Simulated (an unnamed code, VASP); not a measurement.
**Ga2PdS3: VASP beside the unnamed code**

```xyz
6
Lattice="4.8082 0.0000 0.0000 -2.4041 4.1640 0.0000 0.0000 0.0000 7.5253" Properties=species:S:1:pos:R:3 pbc="T T T"
Ga    0.0000    0.0000    7.3461
Ga    0.0000    0.0000    1.6057
Pd    0.0000    0.0000    4.0668
S     2.4041    0.0000    1.0625
S    -1.2020    2.0820    1.0625
S     1.2020    2.0820    1.0625
```

Alike in both runs: task single point; functional PBE; k mesh 6 × 6 × 2; occupations gaussian, width 0.1 eV; no spin polarisation.

|  | VASP | unnamed code |
| --- | --- | --- |
| version | VASP 6.6.1 | unnamed code |
| potentials or method | VASP PAW PBE potentials, release 64 (Ga_d, Pd, S) | scalar-relativistic, plane waves, PAW |
| plane-wave cutoff (eV) | 520 | 420 |
| valence electrons in the cell | 54 | 62 |

The unnamed code gave:

* gap on the k mesh at the Fermi level (eV): none
* pressure (GPa): 22.0
* traceless stress, the component that is largest in VASP (GPa): 8.10
* rms of the force components (eV/Å): 6.349

Task: What did VASP give for the same quantities?

Result: gap on the k mesh at the Fermi level (eV): none; pressure (GPa): 22.9; traceless stress, the component that is largest in VASP (GPa): 9.75; rms of the force components (eV/Å): 6.767.

Atom by atom the forces differ by 0.418 eV/Å (rms over components). A gap of «none» marks a metal or a gap that the smearing closes. VASP's potentials hold 54 valence electrons a cell and the unnamed code's 62, so a difference there can come from the potentials and not from the codes.

The k mesh is coarse, so the values compare programs but aren't converged.

How long it took:

|  | VASP | unnamed code |
| --- | --- | --- |
| wall time | not given | 4.8 s |
| run on | 1 core | 1 thread |
| processor | AMD EPYC 9R45 (Zen 5) | Intel Xeon Platinum 8488C (Sapphire Rapids) |
| launch command | `mpirun -np 1 vasp_std > vasp.out` | `dft run input.yaml --threads 1 --pin off --max-ram 2560MiB --backend cpu --events-out ev --progress --plain --runs-dir out` |

Each run was timed once on a host shared with other jobs, which can slow it. A run may also have computed things that aren't shown. The unnamed code was a development build.
